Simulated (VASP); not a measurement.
A run of VASP 6.6.1 is set up as follows.

INCAR

```
SYSTEM = AlRh
ALGO     = Normal         ! electronic algorithm
DIPOL    = 0.5 0.5 0.500
EDIFF    = 1E-6           ! SCF threshold, eV
ENCUT    = 400            ! plane-wave cutoff, eV
GGA      = PE             ! functional
GGA_COMPAT= .FALSE.      
IDIPOL   = 3            
ISIF     = 2              ! what is computed and relaxed
ISMEAR   = 0              ! smearing method
LASPH    = .TRUE.         ! aspherical terms in the spheres
LCHARG   = .FALSE.        ! write CHGCAR
LDIPOL   = .TRUE.       
LREAL    = .FALSE.        ! projectors in reciprocal space
LWAVE    = .FALSE.        ! write WAVECAR
NBANDS   = 16             ! bands
NELM     = 120            ! most SCF steps
NELMDL   = -8           
PREC     = Accurate       ! precision mode
SIGMA    = 0.1            ! smearing width, eV
```

File KPOINTS:

```
k-points
0
G
  4 4 1
  0 0 0
```

POSCAR

```
AlRh
1.0
    3.8815780000      0.0000000000      0.0000000000
    0.0000000000      3.8815780000      0.0000000000
    0.0000000000      0.0000000000     14.0000000000
Al Rh
1 1
Direct
    0.0000000000      0.0000000000      0.5000000000
    0.5000000000      0.5000000000      0.5000000000
```

Potentials or basis: VASP PAW PBE potentials, release 64 (Al, Rh_pv).

Launch:

```console
$ cat potpaw_PBE.64/Al/POTCAR potpaw_PBE.64/Rh_pv/POTCAR > POTCAR
$ mpirun -np 1 vasp_std > vasp.out
```

Task: Predict the band gap on the k mesh.

Result: Zero (filled and empty bands touch).

Caveat: the k points lie up to 0.40 Å⁻¹ apart.

Time and hardware: the PBE single point behind this (2 atoms in its input) took 61 s on one MPI rank of Intel Xeon 8481C. The host was shared with other jobs.
